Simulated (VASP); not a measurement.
# C6O in VASP: notebook

C6O is run at these levels: PBE+D3(BJ); tasks: relaxation of the atoms.

All numbers are computed with VASP 6.6.1; they aren't measurements. Logs are shortened: lines on timing, memory, paths and dates and some standing lists are left out, and cuts for length are marked.

## Step 1: The cell of the first run

The cell holds a slab with vacuum, 7 atoms: a = 2.465 Å, b = 2.465 Å, c = 25.738 Å, α = 90.00°, β = 90.00°, γ = 120.00°.

## Step 2: Relaxation of the atoms, PBE+D3(BJ)

Contents of INCAR:

```
PREC = Accurate
ENCUT = 520
EDIFF = 1E-6
ISMEAR = 0
SIGMA = 0.1
LREAL = F
LASPH = T
NELM = 60
ALGO = Normal
ISIF = 2
LWAVE = F
LCHARG = F
LDIPOL = T
IDIPOL = 3
DIPOL = 0.5 0.5 0.488
GGA = PE
IVDW = 12
IBRION = 2
NSW = 90
EDIFFG = -0.03
```

Contents of KPOINTS:

```
regular mesh
0
Gamma
  12 12 1
```

Contents of POSCAR:

```
C6O
1.0
    2.4649796689      0.0000000000      0.0000000000
   -1.2324898345      2.1347350131      0.0000000000
    0.0000000000      0.0000000000     25.7384333923
C O
6 1
Selective dynamics
Direct
    0.0000000000      0.0000000000      0.3302454390  F F F
    0.3333333333      0.6666666667      0.3302454299  F F F
    0.0000000000      0.0000000000      0.4611476011  T T T
    0.6666666667      0.3333333333      0.4611475919  T T T
    0.0000000000      0.0000000000      0.5920497631  T T T
    0.3333333333      0.6666666667      0.5920497540  T T T
    0.0000000000      0.0000000000      0.6472201761  T T T
```

Potentials or basis: VASP PAW PBE potentials, release 64 (C, O).

Command:

```sh
$ cat potpaw_PBE.64/C/POTCAR potpaw_PBE.64/O/POTCAR > POTCAR
$ mpirun -np 1 vasp_std > vasp.out
```

OUTCAR:

```text
PREC = Accurate
   ENCUT = 520
   EDIFF = 1E-6
   ISMEAR = 0
   LREAL = F
   LASPH = T
   NELM = 60
   ISIF = 2
   GGA = PE
   IVDW = 12
   IBRION = 2
   NSW = 90
   EDIFFG = -0.03
 IVDW          = 12

 ion  position               nearest neighbor table
   1  0.000  0.000  0.330-   2 1.42   2 1.42   2 1.42
   2  0.333  0.667  0.330-   1 1.42   1 1.42   1 1.42
   3  0.000  0.000  0.461-   4 1.42   4 1.42   4 1.42
   4  0.667  0.333  0.461-   3 1.42   3 1.42   3 1.42
   5  0.000  0.000  0.592-   7 1.42   6 1.42   6 1.42   6 1.42
   6  0.333  0.667  0.592-   5 1.42   5 1.42   5 1.42   7 2.01   7 2.01   7 2.01
   7  0.000  0.000  0.647-   5 1.42   6 2.01   6 2.01   6 2.01

  LATTYP: Found a hexagonal cell.
 ALAT       =     2.4649796689
 C/A-ratio  =    10.4416412504

  Lattice vectors:

 A1 = (   2.4649796689,   0.0000000000,   0.0000000000)
 A2 = (  -1.2324898345,   2.1347350131,   0.0000000000)
 A3 = (   0.0000000000,   0.0000000000,  25.7384333923)

Analysis of symmetry for initial positions (statically):
=====================================================================
 Subroutine PRICEL returns:
 Original cell was already a primitive cell.

 Routine SETGRP: Setting up the symmetry group for a
 hexagonal supercell.

 Subroutine GETGRP returns: Found  6 space group operations
 (whereof  6 operations were pure point group operations)
 out of a pool of 24 trial point group operations.

The static configuration has the point symmetry C_3v.

Analysis of symmetry for dynamics (positions and initial velocities):
=====================================================================
 Subroutine PRICEL returns:
 Original cell was already a primitive cell.

 Routine SETGRP: Setting up the symmetry group for a
 hexagonal supercell.

 Subroutine GETGRP returns: Found  6 space group operations
 (whereof  6 operations were pure point group operations)
 out of a pool of 24 trial point group operations.

The dynamic configuration has the point symmetry C_3v.

Analysis of constrained symmetry for selective dynamics:
=====================================================================
 Subroutine PRICEL returns:
 Original cell was already a primitive cell.

 Routine SETGRP: Setting up the symmetry group for a
 hexagonal supercell.

 Subroutine GETGRP returns: Found  6 space group operations
 (whereof  6 operations were pure point group operations)
 out of a pool of 24 trial point group operations.

The constrained configuration has the point symmetry C_3v.

 Subroutine INISYM returns: Found  6 space group operations
 (whereof  6 operations are pure point group operations),
 and found     1 'primitive' translations

----------------------------------------------------------------------------------------

                                     Primitive cell

  volume of cell :     135.4377

  direct lattice vectors                    reciprocal lattice vectors
     2.464979669  0.000000000  0.000000000     0.405682859  0.234221108  0.000000000
    -1.232489834  2.134735013  0.000000000     0.000000000  0.468442216  0.000000000
     0.000000000  0.000000000 25.738433392     0.000000000  0.000000000  0.038852404

  length of vectors
     2.464979669  2.464979669 25.738433392     0.468442216  0.468442216  0.038852404

  position of ions in fractional coordinates (direct lattice)
     0.000000000  0.000000000  0.330245439
     0.333333333  0.666666667  0.330245430
     0.000000000  0.000000000  0.461147601
     0.666666667  0.333333333  0.461147592
     0.000000000  0.000000000  0.592049763
     0.333333333  0.666666667  0.592049754
     0.000000000  0.000000000  0.647220176

  ion indices of the primitive-cell ions
   primitive index   ion index
                 1           1
                 2           2
                 3           3
                 4           4
                 5           5
                 6           6
                 7           7

----------------------------------------------------------------------------------------

 KPOINTS: regular mesh

Automatic generation of k-mesh.
 Grid dimensions read from file:
 generate k-points for:   12   12    1

 Generating k-lattice:

  Cartesian coordinates                     Fractional coordinates (reciprocal lattice)
     0.033806905  0.019518426  0.000000000     0.083333333 -0.000000000  0.000000000
     0.000000000  0.039036851  0.000000000     0.000000000  0.083333333  0.000000000
     0.000000000  0.000000000  0.038852404     0.000000000  0.000000000  1.000000000

  Length of vectors
     0.039036851  0.039036851  0.038852404

  Shift w.r.t. Gamma in fractional coordinates (k-lattice)
     0.000000000  0.000000000  0.000000000

 Subroutine IBZKPT returns following result:
 ===========================================

 Found     19 irreducible k-points:

 Following reciprocal coordinates:
            Coordinates               Weight
  0.000000  0.000000  0.000000      1.000000
  0.083333  0.000000  0.000000      6.000000
  0.166667 -0.000000  0.000000      6.000000
  0.250000 -0.000000  0.000000      6.000000
  0.333333 -0.000000  0.000000      6.000000
  0.416667  0.000000  0.000000      6.000000
[... 11 lines left out ...]
  0.333333  0.250000  0.000000     12.000000
  0.333333  0.333333  0.000000      2.000000
   k-points           NKPTS =     19   k-points in BZ     NKDIM =     19   number of bands    NBANDS=     19
   number of dos      NEDOS =    301   number of ions     NIONS =      7
   total plane-waves  NPLWV =  62208
   dimension x,y,z NGX =    18 NGY =   18 NGZ =  192
   dimension x,y,z NGXF=    36 NGYF=   36 NGZF=  384
   ions per type =               6   1
   NGX,Y,Z   is equivalent  to a cutoff of  12.14, 12.14, 12.40 a.u.
   NGXF,Y,Z  is equivalent  to a cutoff of  24.28, 24.28, 24.80 a.u.
 SYSTEM =  unknown system
   PREC   = accura    normal or accurate (medium, high low for compatibility)
   ISTART =      0    job   : 0-new  1-cont  2-samecut
   ICHARG =      2    charge: 1-file 2-atom 10-const
   ISPIN  =      1    spin polarized calculation?
   LNONCOLLINEAR =      F non collinear calculations
   LSORBIT =      F    spin-orbit coupling
   LASPH  =      T    aspherical Exc in radial PAW
   ENCUT  =  520.0 eV  38.22 Ry    6.18 a.u.   4.58  4.58 47.86*2*pi/ulx,y,z
   NELM   =     60;   NELMIN=  2; NELMDL= -5     # of ELM steps
   EDIFF  = 0.1E-05   stopping-criterion for ELM
   LREAL  =      F    real-space projection
   EDIFFG = -.3E-01   stopping-criterion for IOM
   NSW    =     90    number of steps for IOM
   IBRION =      2    ionic relax: 0-MD 1-quasi-New 2-CG
   NFREE  =      1    steps in history (QN), initial steepest desc. (CG)
   ISIF   =      2    stress and relaxation
   ISYM   =      2    0-nonsym 1-usesym 2-fastsym
   POTIM  = 0.5000    time-step for ionic-motion
   TEBEG  =    0.0;   TEEND  =   0.0 temperature during run
   PSTRESS=    0.0 pullay stress
   NELECT =      30.0000    total number of electrons
   NUPDOWN=      -1.0000    fix difference up-down
   EMIN   =  10.00;   EMAX   =-10.00  energy-range for DOS
   EFERMI =   0.00;   METHOD = LEGACY
   ISMEAR =     0;   SIGMA  =   0.10  broadening in eV -4-tet -1-fermi 0-gaus
   EFERMI_NEDOS =   21; number of points for ismear=-14 and -15
   IALGO  =     38    algorithm
   IMIX   =      4    mixing-type and parameters
     AMIX     =   0.40;   BMIX     =  1.00
     AMIX_MAG =   1.60;   BMIX_MAG =  1.00
  volume/ion in A,a.u.               =      19.35       130.57
  Fermi-wavevector in a.u.,A,eV,Ry     =   0.990533  1.871835 13.349422  0.981155
  Thomas-Fermi vector in A             =   2.122210
   LORBIT       =      0    0 simple, 1 ext, 2 COOP (PROOUT), +10 PAW based schemes
   GGA     = PE    functional components
   LHFCALC =     F    Hartree Fock is set to
   AEXX    =    0.0000 exact exchange contribution
   IVDW    =    12    specifies the selected vdW correction
   LEPSILON=     F    determine dielectric tensor
   LRPA    =     F    only Hartree local field effects (RPA)
 conjugate gradient relaxation of ions
 non-spin polarized calculation
 Gauss-broadening in eV      SIGMA  =   0.10
  energy-cutoff  :      520.00
  volume of cell :      135.44
 maximum number of plane-waves:      3696
   NGX =  9   NGY =  9   NGZ = 95

 dipolmoment           0.000000      0.000000     -0.208057 electrons x Angstroem

--------------------------------------- Ionic step        1  -------------------------------------------

 number of electron      29.9999998 magnetization

 Free energy of the ion-electron system (eV)
  ---------------------------------------------------
  ext. energy  EPLUGINS =         0.00000000
  ---------------------------------------------------
  free energy    TOTEN  =       -57.19587380 eV

  energy without entropy =      -57.19137484  energy(sigma->0) =      -57.19362432

------------------------ aborting loop because EDIFF is reached ----------------------------------------

 Edisp (eV)   -0.86204

 E8    (eV) :    -0.2497

  FORCE on cell =-STRESS in cart. coord.  units (eV):
  Direction    XX          YY          ZZ          XY          YZ          ZX
  --------------------------------------------------------------------------------------
  -------------------------------------------------------------------------------------
  Total       6.95256     6.95256     3.54059    -0.00000     0.00000    -0.00000
  in kB      82.24619    82.24619    41.88391    -0.00000     0.00000    -0.00000
  external pressure =       68.79 kB  Pullay stress =        0.00 kB
[... 296 lines left out ...]
  energy  without entropy=      -58.5574432629  energy(sigma->0) =      -58.56858219

--------------------------------------- Ionic step        8  -------------------------------------------

 number of electron      29.9999996 magnetization

 dipolmoment           0.000000      0.000000      0.103499 electrons x Angstroem

 Free energy of the ion-electron system (eV)
  ---------------------------------------------------
  ext. energy  EPLUGINS =         0.00000000
  ---------------------------------------------------
  free energy    TOTEN  =       -57.68226937 eV

  energy without entropy =      -57.65985396  energy(sigma->0) =      -57.67106166

 E-fermi :  -1.4221     XC(G=0):  -4.9971

 val. band max:       -1.4273491006   @ k =   0.0833   0.0833   0.0000
 cond. band min:      -1.4075479825   @ k =   0.4167   0.0000   0.0000
 fundamental gap:      0.0198011181
 Fermi energy:        -1.4220901559

 k-point     1 :       0.0000    0.0000    0.0000
  band No.  band energies     occupation
      1     -24.3371      2.00000
      2     -21.0401      2.00000
      3     -20.8913      2.00000
      4     -18.6934      2.00000
      5      -9.7630      2.00000
      6      -9.2075      2.00000
[... 11 lines left out ...]
     18       3.5341      0.00000
     19       4.4881      0.00000
[... 381 lines left out ...]
      5     -14.0180      2.00000
      6     -13.9882      2.00000
[... 11 lines left out ...]
     18      -0.8744      0.00000
     19       7.5061      0.00000

------------------------ aborting loop because EDIFF is reached ----------------------------------------

 vacuum level on the upper side and lower side of the slab       (xc-potential included)         1.623        -1.849

 Edisp (eV)   -0.89844

 E8    (eV) :    -0.2603

  FORCE on cell =-STRESS in cart. coord.  units (eV):
  Direction    XX          YY          ZZ          XY          YZ          ZX
  --------------------------------------------------------------------------------------
  -------------------------------------------------------------------------------------
  Total       4.54939     4.54939     0.00624    -0.00000    -0.00000     0.00000
  in kB      53.81763    53.81763     0.07378    -0.00000    -0.00000     0.00000
  external pressure =       35.90 kB  Pullay stress =        0.00 kB
[... 22 lines left out ...]
  FREE ENERGIE OF THE ION-ELECTRON SYSTEM (eV)
  ---------------------------------------------------
  free  energy   TOTEN  =       -58.5807059224 eV

  energy  without entropy=      -58.5582905094  energy(sigma->0) =      -58.56949822

 reached required accuracy - stopping structural energy minimisation

 vacuum level on the upper side and lower side of the slab         6.300         2.750
```

Run time: 2.3 min. Hardware: 1 thread of Intel Xeon 6975P-C (Granite Rapids), shared host; peak memory 0.26 GiB.

Results:

- Free energy: -58.5807 eV
- Energy gained by relaxing: 74.7 meV/atom
- Ionic steps: 8
- Band gap on the k mesh: zero (bands 15 and 16 overlap by 0.66 eV)
- Dispersion energy per atom: -0.128 eV

The path:
| step | energy change (eV) | largest force on free atoms (eV/Å) | pressure (GPa) |
| --- | --- | --- | --- |
| 1 | 0.0000 | 3.2541 | 6.88 |
| 2 | -0.3959 | 1.7652 | 3.38 |
| 3 | -0.3982 | 1.6853 | 2.81 |
| 4 | -0.5082 | 0.6339 | 2.68 |
| 5 | -0.5085 | 0.6770 | 2.68 |
| 6 | -0.5191 | 0.4378 | 3.97 |
| 7 | -0.5218 | 0.1458 | 3.55 |
| 8 | -0.5228 | 0.0276 | 3.59 |

Final structure:
```cif
data_structure
_symmetry_space_group_name_H-M 'P 1'
_symmetry_Int_Tables_number 1
_cell_length_a 2.4650
_cell_length_b 2.4650
_cell_length_c 25.7384
_cell_angle_alpha 90.000
_cell_angle_beta 90.000
_cell_angle_gamma 120.000
_cell_volume 135.44
loop_
_atom_site_label
_atom_site_type_symbol
_atom_site_fract_x
_atom_site_fract_y
_atom_site_fract_z
_atom_site_occupancy
C1 C 0.00000 0.00000 0.33025 1
C2 C 0.33333 0.66667 0.33025 1
C3 C 0.00000 0.00000 0.46109 1
C4 C 0.66667 0.33333 0.46115 1
C5 C 0.00000 0.00000 0.59681 1
C6 C 0.33333 0.66667 0.58345 1
O1 O 0.00000 0.00000 0.65111 1
```

Levels at points of the mesh, in eV from the Fermi level:
| k point | band 12 | band 13 | band 14 | band 15 | band 16 | band 17 | band 18 | band 19 |
| --- | --- | --- | --- | --- | --- | --- | --- | --- |
| (0.00, 0.00, 0.00) | -3.04 | -3.04 | -1.28 | 0.55 | 0.55 | 3.58 | 4.96 | 5.91 |
| (0.50, 0.00, 0.00) | -4.71 | -2.58 | -2.23 | -0.45 | -0.11 | 1.59 | 1.95 | 6.00 |

## Step 3: Relaxation of the atoms, PBE+D3(BJ)

Edit INCAR of step 2 so:

```diff
@@ -7,3 +7,3 @@
 LASPH = T
-NELM = 60
+NELM = 100
 ALGO = Normal
@@ -14,3 +14,3 @@
 IDIPOL = 3
-DIPOL = 0.5 0.5 0.488
+DIPOL = 0.5 0.5 0.474
 GGA = PE
```

Contents of KPOINTS:

```
Automatic mesh
0
Gamma
  12 12 1
```

Edit POSCAR of step 2 so:

```diff
@@ -15,2 +15,2 @@
     0.3333333333      0.6666666667      0.5920497540  T T T
-    0.0000000000      0.0000000000      0.6472201761  T T T
+    0.6666666667      0.3333333333      0.5539744076  T T T
```

Potentials or basis: VASP PAW PBE potentials, release 64 (C, O).

Command:

```sh
$ cat potpaw_PBE.64/C/POTCAR potpaw_PBE.64/O/POTCAR > POTCAR
$ mpirun -np 1 vasp_std > vasp.out
```

Wall time 8 min (1 thread of Intel Xeon 6975P-C (Granite Rapids), shared host); peak memory 0.26 GiB.

It converged, with:

```yaml
Free_energy: -58.6553 eV
Energy_gained_by_relaxing: 738.7 meV/atom
Ionic_steps: 27
Band_gap_on_the_k_mesh: zero (bands 15 and 16 overlap by 0.56 eV)
Dispersion_energy_per_atom: -0.129 eV
```

Step by step:
```csv
step,energy change (eV),largest force on free atoms (eV/Å),pressure (GPa)
1,0.0000,11.9870,17.18
2,-3.6956,2.5525,4.62
3,-4.2005,2.5681,4.23
4,-4.6018,3.1104,7.02
5,-4.6129,2.4002,5.57
6,-4.6381,2.5063,6.09
7,-4.6369,2.6894,6.37
8,-5.0215,1.4446,6.19
9,-5.0618,1.9587,5.73
10,-4.8782,2.8693,0.64
11,-5.1171,0.4486,3.87
12,-5.1171,0.4651,3.90
13,-5.1259,0.1587,4.08
14,-5.1261,0.1753,4.12
15,-5.1309,0.2115,4.20
16,-5.1400,0.3807,4.44
17,-5.1351,1.2323,5.01
18,-5.1417,0.6627,4.62
19,-5.1428,0.6438,4.60
20,-5.1460,0.5870,4.54
21,-5.1517,0.4758,4.43
22,-5.1604,0.2668,4.18
23,-5.1676,0.2395,3.76
24,-5.1677,0.2662,3.72
25,-5.1691,0.1946,3.72
26,-5.1706,0.0540,3.73
27,-5.1707,0.0277,3.69
```

Final structure:
```
CELL_PARAMETERS angstrom
2.46498 0.00000 0.00000
-1.23249 2.13474 0.00000
0.00000 0.00000 25.73843
ATOMIC_POSITIONS crystal
C 0.00000 0.00000 0.33025
C 0.33333 0.66667 0.33025
C 0.00000 0.00000 0.44352
C 0.66667 0.33333 0.45760
C 0.00000 0.00000 0.62399
C 0.33333 0.66667 0.62396
O 0.66667 0.33333 0.51158
```

Levels at points of the mesh, in eV from the Fermi level:
```
           k point  band 12  band 13  band 14  band 15  band 16  band 17  band 18  band 19
(0.00, 0.00, 0.00)    -1.86    -1.86    -1.31     0.56     0.56     3.22     4.50     4.81
(0.50, 0.00, 0.00)    -4.83    -2.95    -1.10    -0.46     0.00     1.27     2.98     6.03
```
